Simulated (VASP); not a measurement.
Crystal: P.

```
CELL_PARAMETERS angstrom
-3.34768 3.34768 3.34768
3.34768 -3.34768 3.34768
3.34768 3.34768 -3.34768
ATOMIC_POSITIONS crystal
P 0.32531 0.00000 0.00000
P 0.67469 0.67469 0.67469
P 0.00000 0.32531 0.00000
P 0.00000 0.00000 0.32531
P 0.00000 0.67469 0.00000
P 0.32531 0.32531 0.32531
P 0.67469 0.00000 0.00000
P 0.00000 0.00000 0.67469
```

The cell was generated, and may not be a known phase.

- Program: VASP 6.6.1
- Task: relaxation of cell and atoms
- Functional: PBE
- Potentials or basis: VASP PAW PBE potentials, release 64 (P)
- Cutoff: 600 eV
- k mesh: 4 × 4 × 4
- Occupations: gaussian, width 0.1 eV
- Spin: no spin polarisation

At the start: pressure 17.9 GPa; volume 18.76 Å³/atom.

Q: Where does the relaxation end?

A: Over 29 steps the energy falls by 499.7 meV/atom and the volume is 57.16 Å³/atom (+204.7 %); space group Im-3m (No. 229, to 0.1 Å) before and after.

Step by step:
```csv
step,energy change (eV),largest force (eV/Å),pressure (GPa),volume (Å³)
1,0.0000,0.0223,17.87,150.07
2,-2.2243,0.4419,-0.31,200.25
3,-2.2259,0.4322,0.07,198.46
4,-2.2974,0.4123,0.14,199.35
5,-2.4197,0.0262,1.46,202.06
6,-2.4698,0.0686,0.72,209.19
7,-2.5417,0.4034,-0.38,224.98
8,-2.7249,0.9839,-1.61,258.89
9,-3.1212,1.5097,-2.91,336.61
10,-3.0258,1.3231,-2.07,304.70
11,-3.1065,1.4296,-2.52,323.01
12,-3.1148,1.4345,-2.55,324.58
13,-3.1381,1.4475,-2.65,329.31
14,-3.1771,1.4711,-2.83,338.91
15,-3.2278,1.5098,-3.10,358.66
16,-3.2848,1.4573,-2.96,359.21
17,-3.4441,1.2926,-2.55,360.86
18,-3.7037,0.9217,-1.67,364.18
19,-3.9393,0.0035,0.41,370.88
20,-3.9395,0.0427,0.50,371.13
21,-3.9435,0.0447,0.48,372.78
22,-3.9544,0.0512,0.44,377.77
23,-3.9722,0.0667,0.39,387.90
24,-3.9934,0.1074,0.33,408.68
25,-3.9887,0.2360,0.37,452.45
26,-3.9274,0.4862,-0.99,480.44
27,-3.9966,0.0424,-0.01,459.35
28,-3.9966,0.0466,0.00,459.20
29,-3.9977,0.0379,-0.01,457.25
```

Final structure:
```xyz
8
Lattice="-4.8532 4.8532 4.8532 4.8532 -4.8532 4.8532 4.8532 4.8532 -4.8532" Properties=species:S:1:pos:R:3 pbc="T T T"
P    -1.1474    1.1474    1.1474
P     3.7058    3.7058    3.7058
P     1.1474   -1.1474    1.1474
P     6.0006   -3.7058    3.7058
P     3.7058   -3.7058    3.7058
P     1.1474    1.1474    1.1474
P    -3.7058    3.7058    3.7058
P     3.7058    3.7058   -3.7058
```

Caveat: the volume moved by over 15 % at a fixed basis, so the end points are rough.

Timing: the PBE cell relaxation behind this (8 atoms in its input) needed 23 min of wall time on one MPI rank of virtual AMD Turin. The command was `mpirun -np 1 vasp_std > vasp.out`. The host was shared with other jobs.
